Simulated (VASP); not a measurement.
Write the native input for VASP 6.6.1 that does the following.

| Quantity | Value |
| --- | --- |
| Task | single point |
| Functional | LDA |
| Potentials or basis | VASP PAW LDA potentials, release 64 (In_d, P) |
| Cutoff | 400 eV |
| k mesh | 9 × 9 × 1 |
| Occupations | gaussian, width 0.02 eV |
| Spin | no spin polarisation |
| Dipole correction | yes |
| Further INCAR settings | ALGO = Normal; EDIFF = 1e-06; NBANDS = 16; NELMDL = -8 |

The structure of InP lies in POSCAR:

```
InP
1.0
    4.1450000000      0.0000000000      0.0000000000
   -2.0725000000      3.5896752987      0.0000000000
    0.0000000000      0.0000000000     28.0000000000
In P
1 1
Direct
    0.3333333333      0.6666666667      0.5178571429
    0.6666666667      0.3333333333      0.4821428571
```

One way to write it, as run:

INCAR

```
PREC     = Accurate       # precision mode
ENCUT    = 400            # plane-wave cutoff, eV
EDIFF    = 1E-6           # SCF threshold, eV
ISMEAR   = 0              # smearing method
SIGMA    = 0.02           # smearing width, eV
LREAL    = F              # projectors in reciprocal space
LASPH    = T              # aspherical terms in the spheres
NELM     = 120            # most SCF steps
ALGO     = Normal         # electronic algorithm
ISIF     = 2              # what is computed and relaxed
LWAVE    = F              # write WAVECAR
LCHARG   = F              # write CHGCAR
LDIPOL   = T            
IDIPOL   = 3            
DIPOL    = 0.5 0.5 0.500
GGA      = CA             # functional
NBANDS   = 16             # bands
GGA_COMPAT= F            
NELMDL   = -8
```

KPOINTS

```
regular mesh
0
Gamma
  9 9 1
```

Potentials or basis: VASP PAW LDA potentials, release 64 (In_d, P).

Command:

```sh
$ cat potpaw_LDA.64/In_d/POTCAR potpaw_LDA.64/P/POTCAR > POTCAR
$ mpirun -np 1 vasp_std > vasp.out
```

Results of the run:

```
Largest force          : 1.702 eV/Å
Band gap on the k mesh : 0.78 eV (least direct gap 1.03 eV)
```

Caveat: semilocal functionals underestimate gaps, and a narrow one can read as zero; spin-orbit coupling is left out, which moves the levels of the heavy elements.

Run time: 97 s on 1 thread of Intel Xeon 8481C (shared host), peak memory 0.31 GiB.
